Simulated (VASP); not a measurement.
Wanted: the native input for a VASP 6.6.1 run.

```
Task                   : single point
Functional             : r2SCAN
Potentials or basis    : VASP PAW PBE potentials, release 64 (In_d, Ga_d, As)
Cutoff                 : 550 eV
k mesh                 : 6 × 6 × 6
Occupations            : gaussian, width 0.1 eV
Spin                   : no spin polarisation
Dipole correction      : no
Further INCAR settings : ALGO = Normal; EDIFF = 1e-06; NBANDS = 26
```

The system is InGaAs2.

```xyz
4
Lattice="0.0000 -2.9455 -2.9455 -2.9455 0.0000 -2.9455 2.9594 2.9594 -5.9049" Properties=species:S:1:pos:R:3 pbc="T T T"
In    0.0129    0.0129   -5.9039
Ga    0.0005    0.0005   -0.0005
As   -1.5290   -1.5290   -7.3076
As    1.5399    1.5399   -7.4310
```

The input as run:

POSCAR

```
InGaAs2
1.0
    0.0000000012     -2.9455322468     -2.9455322493
   -2.9455322468      0.0000000012     -2.9455322493
    2.9594010347      2.9594010347     -5.9049332778
In Ga As
1 1 2
Direct
    0.4994986544      0.4994986544      0.5015040368
   -0.0000433550     -0.0000433550      0.0001300649
    0.8801971901      0.8801971901      0.3594084296
    0.3703475104      0.3703475104      0.8889574687
```

INCAR.step1

```
SYSTEM = InGaAs2
  PREC = Accurate
  ENCUT = 550
  ISMEAR = 0
  SIGMA = 0.1
  LREAL = .False.
  LASPH = .True.
  NELM = 120
  NBANDS = 26
  GGA = PE
  ALGO = Normal
  EDIFF = 1E-5
  LWAVE = .True.
  LCHARG = .False.
  GGA_COMPAT = .False.
```

INCAR.step2

```
SYSTEM = InGaAs2
  PREC = Accurate
  ENCUT = 550
  EDIFF = 1E-6
  ISMEAR = 0
  SIGMA = 0.1
  LREAL = .False.
  LASPH = .True.
  NELM = 120
  ALGO = Normal
  ISIF = 2
  LWAVE = .False.
  LCHARG = .False.
  METAGGA = R2SCAN
  LMIXTAU = .True.
  NBANDS = 26
  ISTART = 1
  GGA_COMPAT = .False.
```

KPOINTS

```
Automatic mesh
0
Gamma
  6 6 6
  0 0 0
```

Potentials or basis: VASP PAW PBE potentials, release 64 (In_d, Ga_d, As).

The run is started by

```bash
$ cat potpaw_PBE.64/In_d/POTCAR potpaw_PBE.64/Ga_d/POTCAR potpaw_PBE.64/As/POTCAR > POTCAR
$ cp INCAR.step1 INCAR
$ mpirun -np 1 vasp_std > vasp.out
$ cp INCAR.step2 INCAR
$ mpirun -np 1 vasp_std > vasp.out
```

Results of the run:

```
Pressure               : 0.0 GPa
Largest force          : 0.035 eV/Å
Band gap on the k mesh : 0.10 eV
```

Caveat: semilocal functionals underestimate gaps, and a narrow one can read as zero; the PAW data sets were made with another functional, which shifts forces and pressure a little; spin-orbit coupling is left out, which moves the levels of the heavy elements.

It took 5.6 min on 1 thread of Intel Xeon 8259CL, with other jobs on the host, peak memory 0.27 GiB.
